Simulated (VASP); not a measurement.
## SrTiO3: relaxation of cell and atoms with PBEsol

The system is SrTiO3.

```
CELL_PARAMETERS angstrom
3.90528 0.00000 0.00000
0.00000 3.90528 0.00000
0.00000 0.00000 3.90528
ATOMIC_POSITIONS crystal
Sr 0.50000 0.50000 0.50000
Ti 0.00000 0.00000 0.00000
O 0.50000 0.00000 0.00000
O 0.00000 0.50000 0.00000
O 0.00000 0.00000 0.50000
```

```
Program                : VASP 6.6.1
Task                   : relaxation of cell and atoms
Functional             : PBEsol
Potentials or basis    : VASP PAW PBE potentials, release 64 (Sr_sv, Ti_sv, O)
Cutoff                 : 600 eV
k mesh                 : 6 × 6 × 6
Occupations            : fermi-dirac, width 0.02 eV
Spin                   : no spin polarisation
Dipole correction      : no
Further INCAR settings : ALGO = Normal; EDIFF = 1e-07; IBRION = 2; EDIFFG = -0.01; NSW = 80; ISIF = 3
```

- Relaxed volume: 11.82 Å³/atom
- Relaxed cell: a = 3.895 Å, b = 3.895 Å, c = 3.895 Å, α = 90.00°, β = 90.00°, γ = 90.00°
- Space group after relaxing (to 0.1 Å): Pm-3m (No. 221)
- Energy gained by relaxing: 0.5 meV/atom
- Ionic steps: 3
- Pressure after relaxing: 0.0 GPa
- Band gap on the k mesh: 1.81 eV (least direct gap 2.17 eV)

The path:
| step | energy change (eV) | largest force (eV/Å) | pressure (GPa) | volume (Å³) |
| --- | --- | --- | --- | --- |
| 1 | 0.0000 | 0.0000 | -1.48 | 59.56 |
| 2 | -0.0002 | 0.0000 | 1.47 | 58.62 |
| 3 | -0.0023 | 0.0000 | 0.00 | 59.08 |

Final structure:
```yaml
crystal:
  lattice:
    - [3.89469, 0.00000, 0.00000]
    - [0.00000, 3.89469, 0.00000]
    - [0.00000, 0.00000, 3.89469]
  atoms:
    - { symbol: Sr, position: [0.50000, 0.50000, 0.50000] }
    - { symbol: Ti, position: [0.00000, 0.00000, 0.00000] }
    - { symbol: O, position: [0.50000, 0.00000, 0.00000] }
    - { symbol: O, position: [0.00000, 0.50000, 0.00000] }
    - { symbol: O, position: [0.00000, 0.00000, 0.50000] }
```

Levels at points of the mesh, in eV from the valence-band top:
```tsv
k point	band 16	band 17	band 18	band 19	band 20	band 21	band 22	band 23	band 24
(0.00, 0.00, 0.00)	-1.20	-1.20	-0.35	-0.35	-0.35	1.81	1.81	1.81	4.39
(0.50, 0.00, 0.00)	-2.41	-2.41	-2.06	-0.74	-0.74	2.00	3.82	3.82	4.41
(0.50, 0.50, 0.00)	-2.94	-1.74	-1.60	-1.60	-0.10	3.83	3.83	4.28	5.38
(0.50, 0.50, 0.50)	-3.80	-3.80	0.00	0.00	0.00	4.52	4.52	4.52	6.89
```

Run time: 78 s on 1 thread of Intel Xeon 8481C, on a shared host, peak memory 0.21 GiB.

Caveat: the PAW data sets were made with another functional, which shifts forces and pressure a little. A k mesh can miss the band edges.
